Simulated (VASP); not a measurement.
CdAg, 2 atoms in the cell. Symmetry: Pm-3m, No. 221, cubic system. Conventional cell: a = 3.330 Å, b = 3.330 Å, c = 3.330 Å, α = 90.00°, β = 90.00°, γ = 90.00°. Within 3.8 Å of Cd (site symmetry m-3m) lie 8 Ag at 2.88 Å and 6 Cd at 3.33 Å. Within 3.8 Å of Ag (site symmetry m-3m) lie 8 Cd at 2.88 Å and 6 Ag at 3.33 Å. 

```yaml
Program: VASP 6.6.1
Task: single point
Functional: PBEsol
Dispersion: D4
Potentials_or_basis: VASP PAW PBE potentials, release 64 (Cd, Ag)
Cutoff: 500 eV
k_mesh: 7 × 7 × 7
Occupations: gaussian, width 0.1 eV
Spin: no spin polarisation
Dipole_correction: no
Further_INCAR_settings: ALGO = Normal; EDIFF = 1e-06; NBANDS = 18
```

Potentials or basis: VASP PAW PBE potentials, release 64 (Cd, Ag).

Command:

```console
$ cat potpaw_PBE.64/Cd/POTCAR potpaw_PBE.64/Ag/POTCAR > POTCAR
$ mpirun -np 1 vasp_std > vasp.out
```

Hardware: 1 thread of Intel Xeon 8481C (shared host).

**Question.** How long does it take, and how much memory?

**Answer.** Run time: 7 s on 1 thread of Intel Xeon 8481C, on a shared host, peak memory 0.14 GiB. Counts: scf iterations 12, k points 20.
